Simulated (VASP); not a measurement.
# ZrS4 (P1) in VASP: further runs

The runs below take ZrS4 through relaxation of cell and atoms, with PBEsol.

Program: VASP 6.6.1. These are calculated values, not measurements. Logs are shortened: lines on timing, memory, paths and dates and some standing lists are left out, and cuts for length are marked.

### Step 1. The cell of the first run

The typed cell holds 15 atoms: a = 6.284 Å, b = 6.410 Å, c = 9.457 Å, α = 80.06°, β = 89.36°, γ = 69.93°.

### Step 2. Relaxation of cell and atoms, PBEsol (atoms taken out)

File INCAR:

```
SYSTEM = ZrS4
PREC = Accurate
ENCUT = 500
EDIFF = 1E-7
ISMEAR = 0
SIGMA = 0.1
LREAL = .False.
LASPH = .True.
NELM = 120
ALGO = Normal
ISIF = 3
LWAVE = .False.
LCHARG = .False.
GGA = PS
IBRION = 2
NSW = 45
EDIFFG = -0.04
ISYM = 0
GGA_COMPAT = .False.
NELMIN = 4
```

File KPOINTS:

```
regular mesh
0
Gamma
  3 3 2
  0 0 0
```

File POSCAR:

```
ZrS4
1.0
    5.1609815192      3.5726625759      0.2974698893
    5.2408317037     -3.6835871979     -0.2240289741
    1.1286493425     -0.6655971019     -9.3653097279
Zr S
3 12
Direct
    0.5164085712      0.7622696669      0.3638051746
    0.0070370353      0.2460325988      0.3612317286
    0.5691487498      0.1460741188      0.6106138256
    0.6842438890      0.1688881769      0.8677212151
    0.4108685214      0.5018149118      0.8154019109
    0.1534559928      0.9568122151      0.1912399226
    0.6331909506      0.4544504170      0.1956715748
    0.2858177781      0.9567662078      0.5551286517
    0.7737271189      0.4370925136      0.5545767732
    0.8082862947      0.9396388080      0.4462386368
    0.2651831578      0.4862951286      0.4576013129
    0.3550937897      0.1540237095      0.1939785455
    0.8488127827      0.6380639337      0.1924299052
    0.5341180272      0.9402062115      0.8568248052
    0.1794733110      0.4666576796      0.6835068767
```

Potentials or basis: VASP PAW PBE potentials, release 64 (Zr_sv, S).

The run is started by

```
$ cat potpaw_PBE.64/Zr_sv/POTCAR potpaw_PBE.64/S/POTCAR > POTCAR
$ mpirun -np 1 vasp_std > vasp.out
```

OUTCAR:

```text
SYSTEM = ZrS4
   PREC = Accurate
   ENCUT = 500
   EDIFF = 1E-7
   ISMEAR = 0
   LREAL = .False.
   LASPH = .True.
   NELM = 120
   ISIF = 3
   GGA = PS
   IBRION = 2
   NSW = 45
   EDIFFG = -0.04
   ISYM = 0
   NELMIN = 4

 ion  position               nearest neighbor table
   1  0.516  0.762  0.364-   8 2.53   9 2.58  12 2.61   6 2.62  13 2.62   7 2.65  10 2.65  11 2.78
                             2 3.61   2 3.67   3 3.76
   2  0.007  0.246  0.361-   9 2.54   8 2.56   6 2.59  13 2.61   7 2.64  12 2.64  10 2.68  11 2.84
                             1 3.61   1 3.67   3 3.75
   3  0.569  0.146  0.611-  10 2.39  14 2.52  11 2.57   8 2.58   4 2.59   9 2.59  15 2.77   5 3.14
                             2 3.75   1 3.76
   4  0.684  0.169  0.868-  14 2.01   5 2.21   3 2.59
   5  0.411  0.502  0.815-  15 2.02   4 2.21   3 3.14
   6  0.153  0.957  0.191-  12 2.08   2 2.59   1 2.62
   7  0.633  0.454  0.196-  13 2.07   2 2.64   1 2.65
   8  0.286  0.957  0.555-   1 2.53   2 2.56   3 2.58
   9  0.774  0.437  0.555-   2 2.54   1 2.58   3 2.59
  10  0.808  0.940  0.446-   3 2.39   1 2.65   2 2.68
  11  0.265  0.486  0.458-  15 2.19   3 2.57   1 2.78   2 2.84
  12  0.355  0.154  0.194-   6 2.08   1 2.61   2 2.64
  13  0.849  0.638  0.192-   7 2.07   2 2.61   1 2.62
  14  0.534  0.940  0.857-   4 2.01   3 2.52
  15  0.179  0.467  0.684-   5 2.02  11 2.19   3 2.77

IMPORTANT INFORMATION: All symmetrisations will be switched off!
NOSYMM: (Re-)initialisation of all symmetry stuff for point group C_1.

----------------------------------------------------------------------------------------

                                     Primitive cell

  volume of cell :     351.9228

  direct lattice vectors                    reciprocal lattice vectors
     5.160981519  3.572662576  0.297469889     0.097603281  0.138749632  0.001901542
     5.240831704 -3.683587198 -0.224028974     0.094512474 -0.138297168  0.021218907
     1.128649342 -0.665597102 -9.365309728     0.000839321  0.007715325 -0.107224217

  length of vectors
     6.283958661  6.409783192  9.456526590     0.169651044  0.168845955  0.107504713

  position of ions in fractional coordinates (direct lattice)
     0.516408571  0.762269667  0.363805175
     0.007037035  0.246032599  0.361231729
     0.569148750  0.146074119  0.610613826
     0.684243889  0.168888177  0.867721215
     0.410868521  0.501814912  0.815401911
     0.153455993  0.956812215  0.191239923
     0.633190951  0.454450417  0.195671575
     0.285817778  0.956766208  0.555128652
     0.773727119  0.437092514  0.554576773
     0.808286295  0.939638808  0.446238637
     0.265183158  0.486295129  0.457601313
     0.355093790  0.154023710  0.193978546
     0.848812783  0.638063934  0.192429905
     0.534118027  0.940206211  0.856824805
     0.179473311  0.466657680  0.683506877

  ion indices of the primitive-cell ions
   primitive index   ion index
                 1           1
                 2           2
                 3           3
                 4           4
                 5           5
                 6           6
                 7           7
                 8           8
                 9           9
                10          10
                11          11
                12          12
                13          13
                14          14
                15          15

----------------------------------------------------------------------------------------

 KPOINTS: regular mesh

Automatic generation of k-mesh.
 Grid dimensions read from file:
 generate k-points for:    3    3    2

 Generating k-lattice:

  Cartesian coordinates                     Fractional coordinates (reciprocal lattice)
     0.032534427  0.046249877  0.000633847     0.333333333 -0.000000000 -0.000000000
     0.031504158 -0.046099056  0.007072969    -0.000000000  0.333333333  0.000000000
     0.000419661  0.003857663 -0.053612108     0.000000000 -0.000000000  0.500000000

  Length of vectors
     0.056550348  0.056281985  0.053752357

  Shift w.r.t. Gamma in fractional coordinates (k-lattice)
     0.000000000  0.000000000  0.000000000

 Subroutine IBZKPT returns following result:
 ===========================================

 Found     10 irreducible k-points:

 Following reciprocal coordinates:
            Coordinates               Weight
  0.000000  0.000000  0.000000      1.000000
  0.333333 -0.000000  0.000000      2.000000
 -0.000000  0.333333  0.000000      2.000000
  0.333333  0.333333  0.000000      2.000000
 -0.333333  0.333333 -0.000000      2.000000
 -0.000000  0.000000  0.500000      1.000000
  0.333333 -0.000000  0.500000      2.000000
 -0.000000  0.333333  0.500000      2.000000
  0.333333  0.333333  0.500000      2.000000
 -0.333333  0.333333  0.500000      2.000000
   k-points           NKPTS =     10   k-points in BZ     NKDIM =     10   number of bands    NBANDS=     64
[... 52 lines left out ...]
  volume of cell :      351.92
 maximum number of plane-waves:      8945
 NGX is ok and might be reduce to    48
   NGX = 23   NGY = 23   NGZ = 35

--------------------------------------- Ionic step        1  -------------------------------------------

 number of electron     107.9999999 magnetization

 Free energy of the ion-electron system (eV)
  ---------------------------------------------------
  ext. energy  EPLUGINS =         0.00000000
  ---------------------------------------------------
  free energy    TOTEN  =       -93.59704199 eV

  energy without entropy =      -93.59704199  energy(sigma->0) =      -93.59704199

------------------------ aborting loop because EDIFF is reached ----------------------------------------

  FORCE on cell =-STRESS in cart. coord.  units (eV):
  Direction    XX          YY          ZZ          XY          YZ          ZX
  --------------------------------------------------------------------------------------
  -------------------------------------------------------------------------------------
  Total       -0.4882538      0.1159729      0.2032433      0.1216545     -0.0698167      0.0512222
  in kB       -2.2228431      0.5279826      0.9252934      0.5538488     -0.3178500      0.2331963
  external PRESSURE =      -0.2565224 kB  Pullay stress =       0.0000000 kB

 VOLUME and BASIS-vectors are now :
 -----------------------------------------------------------------------------
  energy-cutoff  :      500.00
  volume of cell :      351.92
      direct lattice vectors                 reciprocal lattice vectors
     5.160981519  3.572662576  0.297469889     0.097603281  0.138749632  0.001901542
     5.240831704 -3.683587198 -0.224028974     0.094512474 -0.138297168  0.021218907
     1.128649342 -0.665597102 -9.365309728     0.000839321  0.007715325 -0.107224217
[... 105 lines left out ...]
      5.66164     -0.92339     -7.62701        -0.012763     -0.061605      0.026566
      6.01828     -3.10248     -1.95790        -0.019296      0.001268      0.043092
      5.86731      0.45912     -1.74554        -0.016008     -0.016203      0.018211
      7.10817     -2.86990     -5.32989         0.003845      0.021583     -0.004120
      6.90179      0.78831     -5.06308        -0.019217      0.008194      0.000739
      9.58975     -0.86774     -4.14902         0.002905     -0.001245      0.015608
      4.42824     -1.14929     -4.31603        -0.010765     -0.044377      0.012727
      2.85265      0.57314     -1.74630         0.009550     -0.001375     -0.008240
      7.93164      0.55643     -1.69195         0.021628      0.005145      0.022595
      8.64589     -2.12233     -8.07976        -0.015583      0.033631     -0.042725
      4.14062     -1.52956     -6.45638         0.006209      0.027273     -0.033727
 -----------------------------------------------------------------------------------
    total drift:                               -0.000129     -0.000127     -0.000056

  FREE ENERGIE OF THE ION-ELECTRON SYSTEM (eV)
  ---------------------------------------------------
  free  energy   TOTEN  =       -93.5993339050 eV

  energy  without entropy=      -93.5993339050  energy(sigma->0) =      -93.59933391

--------------------------------------- Ionic step        4  -------------------------------------------

 number of electron     107.9999999 magnetization

 Free energy of the ion-electron system (eV)
  ---------------------------------------------------
  ext. energy  EPLUGINS =         0.00000000
  ---------------------------------------------------
  free energy    TOTEN  =       -93.60062206 eV

  energy without entropy =      -93.60062206  energy(sigma->0) =      -93.60062206

 E-fermi :   4.3077     XC(G=0):  -9.1249

 val. band max:        3.8411532273   @ k =   0.0000   0.0000   0.0000
 cond. band min:       5.1539650895   @ k =   0.0000   0.0000   0.0000
 fundamental gap:      1.3128118621
 Fermi energy:         4.3076907191

 k-point     1 :       0.0000    0.0000    0.0000
  band No.  band energies     occupation
      1     -44.7645      2.00000
      2     -44.7385      2.00000
      3     -44.6253      2.00000
      4     -23.0295      2.00000
      5     -22.9721      2.00000
      6     -22.9125      2.00000
[... 683 lines left out ...]
      7.06983     -1.19886     -3.42925        -0.012065     -0.006105      0.006859
      1.73602     -1.12269     -3.44276        -0.003792      0.006716      0.001296
      4.39435      1.09634     -5.58826        -0.011217      0.005980      0.009318
      5.39443      1.25323     -7.97147         0.012619     -0.007315      0.005618
      5.66709     -0.92433     -7.63089         0.011129     -0.029785      0.010025
      6.02547     -3.10095     -1.95657         0.015452     -0.003577      0.002359
      5.87577      0.46081     -1.74617         0.019875      0.000476     -0.002382
      7.11687     -2.86597     -5.33450         0.022193      0.010481      0.011872
      6.90987      0.79277     -5.06753        -0.024811     -0.003419      0.002691
      9.60210     -0.86374     -4.15157        -0.001121     -0.013755      0.008911
      4.43303     -1.15047     -4.31852        -0.007918     -0.005145     -0.019053
      2.85536      0.57462     -1.74841        -0.007175      0.004864     -0.026643
      7.94183      0.56024     -1.69247        -0.013632      0.000042     -0.003006
      8.65825     -2.11689     -8.08890         0.019925      0.021605     -0.005153
      4.14717     -1.52554     -6.46394        -0.019462      0.018938     -0.002711
 -----------------------------------------------------------------------------------
    total drift:                               -0.000061     -0.000120      0.000050

  FREE ENERGIE OF THE ION-ELECTRON SYSTEM (eV)
  ---------------------------------------------------
  free  energy   TOTEN  =       -93.6006220575 eV

  energy  without entropy=      -93.6006220575  energy(sigma->0) =      -93.60062206

 reached required accuracy - stopping structural energy minimisation
```

Wall time 9 min (1 thread of Intel Xeon 6975P-C (Granite Rapids), shared host); peak memory 0.5 GiB.

What came out:

* Free energy: -93.6006 eV
* Relaxed volume: 23.51 Å³/atom
* Relaxed cell: a = 6.290 Å, b = 6.409 Å, c = 9.467 Å, α = 80.09°, β = 89.35°, γ = 69.95°
* Space group after relaxing (to 0.1 Å): P1 (No. 1)
* Energy gained by relaxing: 0.2 meV/atom
* Ionic steps: 4
* Pressure after relaxing: -0.1 GPa
* Largest force after relaxing: 0.033 eV/Å
* Band gap on the k mesh: 1.31 eV

Forces in eV/Å, atoms in the order of the input:
```
Zr  -0.012 -0.006  0.007
Zr  -0.004  0.007  0.001
Zr  -0.011  0.006  0.009
S    0.013 -0.007  0.006
S    0.011 -0.030  0.010
S    0.015 -0.004  0.002
S    0.020  0.000 -0.002
S    0.022  0.010  0.012
S   -0.025 -0.003  0.003
S   -0.001 -0.014  0.009
S   -0.008 -0.005 -0.019
S   -0.007  0.005 -0.027
S   -0.014  0.000 -0.003
S    0.020  0.022 -0.005
S   -0.019  0.019 -0.003
```

Stress tensor (GPa, compression positive):
```
 0.07  0.04 -0.02
 0.04 -0.13  0.03
-0.02  0.03 -0.12
```

Step by step:
| step | energy change (eV) | largest force (eV/Å) | pressure (GPa) | volume (Å³) |
| --- | --- | --- | --- | --- |
| 1 | 0.0000 | 0.1608 | -0.03 | 351.92 |
| 2 | -0.0014 | 0.1526 | 0.24 | 351.73 |
| 3 | -0.0023 | 0.0683 | 0.13 | 351.80 |
| 4 | -0.0036 | 0.0333 | -0.06 | 352.66 |

Final structure:
```yaml
crystal:
  lattice:
    - [5.16486, 3.57802, 0.29703]
    - [5.24012, -3.68247, -0.22299]
    - [1.12815, -0.66260, -9.37616]
  atoms:
    - { symbol: Zr, position: [0.51640, 0.76182, 0.36398] }
    - { symbol: Zr, position: [0.00697, 0.24659, 0.36154] }
    - { symbol: Zr, position: [0.56953, 0.14579, 0.61058] }
    - { symbol: S, position: [0.68416, 0.16827, 0.86786] }
    - { symbol: S, position: [0.40958, 0.50235, 0.81489] }
    - { symbol: S, position: [0.15381, 0.95720, 0.19078] }
    - { symbol: S, position: [0.63329, 0.45502, 0.19548] }
    - { symbol: S, position: [0.28624, 0.95648, 0.55526] }
    - { symbol: S, position: [0.77369, 0.43667, 0.55459] }
    - { symbol: S, position: [0.80832, 0.93969, 0.44604] }
    - { symbol: S, position: [0.26434, 0.48697, 0.45738] }
    - { symbol: S, position: [0.35462, 0.15360, 0.19406] }
    - { symbol: S, position: [0.84859, 0.63780, 0.19222] }
    - { symbol: S, position: [0.53499, 0.94042, 0.85729] }
    - { symbol: S, position: [0.18034, 0.46641, 0.68402] }
```

Caveat: the cell differs from its parent crystal (atoms taken out); the PAW data sets were made with another functional, which shifts forces and pressure a little; an odd mesh through Γ misses points on the zone boundary, where band edges can lie.

### Step 3. Relaxation of cell and atoms, PBEsol (atoms taken out)

File INCAR:

```
PREC = Accurate
ENCUT = 500
EDIFF = 1E-7
ISMEAR = 0
SIGMA = 0.1
LREAL = F
LASPH = T
NELM = 120
ALGO = Normal
ISIF = 3
LWAVE = F
LCHARG = F
GGA = PS
IBRION = 2
NSW = 45
EDIFFG = -0.04
ISYM = 0
GGA_COMPAT = F
NELMIN = 4
```

File KPOINTS:

```
regular mesh
0
Gamma
  3 3 2
```

File POSCAR:

```
ZrS4
1.0
    5.1299441088      3.7343188868     -0.3266982994
    5.0746561302     -3.6580967543      0.2125154871
    1.2730858838      0.6838717837     -9.4175785799
Zr S
3 12
Direct
    0.0745277601      0.1951527694      0.4207069982
    0.5295351228      0.1666442211      0.6277713885
    0.9953728819      0.7009123784      0.6599149147
    0.7632190483      0.0874191019      0.8212976969
    0.1802369172      0.6318001853      0.8923026564
    0.0390652479      0.1210983675      0.1539076849
    0.7781040131      0.4492993499      0.0870181359
    0.2830177067      0.9310598238      0.5782326989
    0.7523207644      0.4642040402      0.5676611064
    0.8340809951      0.9189882686      0.4515886673
    0.3074629077      0.4441710592      0.4673505196
    0.2857310303      0.2451425434      0.1737136494
    0.9201022640      0.6711094712      0.1102155775
    0.6020509502      0.8469943577      0.8208612616
    0.1332822136      0.3549968402      0.8167512465
```

Potentials or basis: VASP PAW PBE potentials, release 64 (Zr_sv, S).

The run is started by

```
$ cat potpaw_PBE.64/Zr_sv/POTCAR potpaw_PBE.64/S/POTCAR > POTCAR
$ mpirun -np 1 vasp_std > vasp.out
```

Wall time 15 min (1 thread of Intel Xeon 6975P-C (Granite Rapids), shared host); peak memory 0.51 GiB.

Results (log left out):

| Property | Result |
| --- | --- |
| Free energy | -93.2333 eV |
| Relaxed volume | 23.55 Å³/atom |
| Relaxed cell | a = 6.361 Å, b = 6.259 Å, c = 9.546 Å, α = 88.06°, β = 78.24°, γ = 71.78° |
| Space group after relaxing (to 0.1 Å) | P1 (No. 1) |
| Energy gained by relaxing | 0.4 meV/atom |
| Ionic steps | 8 |
| Pressure after relaxing | 0.0 GPa |
| Largest force after relaxing | 0.040 eV/Å |
| Band gap on the k mesh | 1.07 eV (least direct gap 1.24 eV) |

Forces on the atoms (eV/Å):
```
Zr  -0.025 -0.003  0.006
Zr  -0.015 -0.022 -0.006
Zr   0.000  0.023  0.010
S   -0.006 -0.007  0.020
S   -0.017  0.003  0.009
S    0.014  0.008 -0.021
S   -0.005 -0.006 -0.008
S   -0.004  0.002 -0.014
S   -0.003 -0.016 -0.014
S    0.023  0.032  0.006
S    0.030 -0.003  0.005
S    0.021  0.003  0.011
S    0.000 -0.007  0.004
S   -0.007 -0.010 -0.012
S   -0.007  0.002  0.005
```

Step by step:
| step | energy change (eV) | largest force (eV/Å) | pressure (GPa) | volume (Å³) |
| --- | --- | --- | --- | --- |
| 1 | 0.0000 | 0.1952 | -0.09 | 352.80 |
| 2 | 0.0026 | 0.3674 | 0.44 | 352.14 |
| 3 | -0.0023 | 0.0697 | 0.12 | 352.53 |
| 4 | -0.0037 | 0.0444 | -0.02 | 353.22 |
| 5 | -0.0038 | 0.0497 | -0.07 | 353.47 |
| 6 | -0.0047 | 0.0403 | -0.02 | 353.32 |
| 7 | -0.0050 | 0.0538 | 0.04 | 353.14 |
| 8 | -0.0057 | 0.0395 | 0.02 | 353.24 |

Final structure:
```
Zr S
1.0
     5.14165    3.72968   -0.33702
     5.08180   -3.64822    0.21098
     1.28649    0.69325   -9.43339
Zr S
3 12
Direct
  0.07473 0.19660 0.42067
  0.53094 0.16514 0.62741
  0.99459 0.70114 0.66023
  0.76387 0.08670 0.82013
  0.18048 0.63081 0.89111
  0.04051 0.12092 0.15422
  0.77856 0.44959 0.08771
  0.28178 0.93271 0.57907
  0.75128 0.46483 0.56882
  0.83540 0.91854 0.45110
  0.30844 0.44224 0.46666
  0.28498 0.24544 0.17341
  0.91892 0.67076 0.11044
  0.60140 0.84833 0.82113
  0.13223 0.35525 0.81720
```

Levels at points of the mesh, in eV from the valence-band top:
| k point | band 51 | band 52 | band 53 | band 54 | band 55 | band 56 | band 57 | band 58 |
| --- | --- | --- | --- | --- | --- | --- | --- | --- |
| (0.00, 0.00, 0.00) | -0.84 | -0.66 | -0.40 | 0.00 | 1.24 | 1.43 | 1.51 | 2.01 |
| (0.00, 0.00, 0.50) | -0.77 | -0.64 | -0.38 | -0.05 | 1.20 | 1.56 | 1.64 | 1.89 |

Caveat: the cell differs from its parent crystal (atoms taken out); the PAW data sets were made with another functional, which shifts forces and pressure a little; an odd mesh through Γ misses points on the zone boundary, where band edges can lie.
